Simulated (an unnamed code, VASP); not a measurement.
One calculation of Fe, two programs

```
CELL_PARAMETERS angstrom
0.00000 1.81407 1.81407
1.81407 0.00000 1.81407
1.81407 1.81407 0.00000
ATOMIC_POSITIONS crystal
Fe 0.50000 0.50000 0.50000
```

Alike in both runs: task relaxation of cell and atoms; functional r2SCAN; k mesh 26 × 26 × 26; occupations gaussian, width 0.1 eV; collinear spin.

|  | VASP | unnamed code |
| --- | --- | --- |
| version | VASP 6.6.1 | unnamed code |
| potentials or method | VASP PAW PBE potentials, release 64 (Fe) | scalar-relativistic, plane waves, PAW |
| plane-wave cutoff (eV) | 660 | 500 |
| valence electrons in the cell | 8 | 16 |

```tsv
	VASP	unnamed code	unnamed code less VASP
gap on the k mesh at the Fermi level, each at its own relaxed structure (eV)	none	none	-
net moment per atom (μB)	2.81	2.81	+0.007
size of the moment on the site where the two differ most (μB)	2.86	2.93	+0.073
relaxed volume (Å³/atom)	12.11	12.14	+0.033
relaxed length of the cell vector where the two differ most in proportion (Å)	2.577	2.580	+0.0024
```

VASP's potentials were made for PBE, not for r2SCAN. Site moments also hang on the region over which each program counts them. A gap of «none» marks a metal or a gap that the smearing closes. VASP's potentials hold 8 valence electrons a cell and the unnamed code's 16, so a difference there can come from the potentials and not from the codes.
